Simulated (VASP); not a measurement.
# H13O6F: single point with r2SCAN+D3(BJ)

The system is H13O6F.

```
O H F
1.0
     6.17450    0.00000    0.00000
     0.00000    6.17450    0.00000
     0.00000    0.00000    6.17450
O H F
6 13 1
Direct
  0.24763 0.09228 0.58099
  0.51109 0.35723 0.82693
  0.47756 0.06444 0.20628
  0.60693 0.49225 0.28830
  0.82429 0.56866 0.90765
  0.24347 0.70901 0.95925
  0.10027 0.07311 0.55081
  0.33135 0.06188 0.44407
  0.42394 0.31747 0.70475
  0.50811 0.23121 0.91675
  0.60900 0.98159 0.21174
  0.37516 0.95637 0.15329
  0.67333 0.54276 0.14680
  0.47165 0.41511 0.29228
  0.96988 0.60210 0.98005
  0.79977 0.42154 0.86718
  0.35643 0.60737 0.93356
  0.22013 0.78785 0.82739
  0.76521 0.31211 0.33552
  0.84944 0.18209 0.35928
```

```json
{"Program": "VASP 6.6.1", "Task": "single point", "Functional": "r2SCAN", "Dispersion": "D3(BJ)", "Potentials or basis": "VASP PAW PBE potentials, release 64 (O, H, F)", "Cutoff": "520 eV", "k mesh": "1 × 1 × 1", "Occupations": "fermi-dirac, width 0.02 eV", "Spin": "no spin polarisation"}
```

```yaml
Pressure: 0.7 GPa
Largest_force: 3.483 eV/Å
Dispersion_energy_per_atom: -0.014 eV
```

Forces on the atoms (eV/Å):
```
O    2.298 -0.290 -0.262
O   -0.199  0.311 -0.122
O   -0.882 -0.690 -0.513
O    1.416  0.704  0.456
O    1.853  2.073  2.097
O   -0.797  1.057  1.022
H   -1.663  0.107 -0.639
H   -0.666  0.300  1.086
H   -0.491 -0.436 -0.433
H   -0.246 -0.582  0.617
H    0.638  0.144  0.345
H   -0.193 -0.049 -0.414
H   -1.075 -0.665  0.112
H    0.027  0.117 -0.945
H   -1.373 -0.960 -1.422
H    0.195 -0.416 -0.230
H    0.879 -0.995 -0.491
H    0.146  0.268 -0.470
H   -0.685  0.722  0.044
F    0.817 -0.720  0.164
```

Stress tensor (GPa, compression positive):
```
 1.72  0.03  1.77
 0.03  1.12  0.46
 1.77  0.46 -0.67
```

Levels at points of the mesh, in eV from the Fermi level:
| k point | band 25 | band 26 | band 27 | band 28 | band 29 | band 30 | band 31 | band 32 |
| --- | --- | --- | --- | --- | --- | --- | --- | --- |
| (0.00, 0.00, 0.00) | -1.27 | -1.09 | -0.99 | -0.59 | 4.85 | 8.13 | 8.76 | 8.95 |

Run time: 110 s on 1 thread of Intel(R) Xeon(R) Platinum 8375C CPU @ 2.90GHz (Ice Lake), on a shared host, peak memory 0.33 GiB.

Caveat: the k points lie up to 1.02 Å⁻¹ apart, too coarse for converged energies, forces and pressures; the atoms stand as in a frame of molecular dynamics; the PAW data sets were made with another functional, which shifts forces and pressure a little.
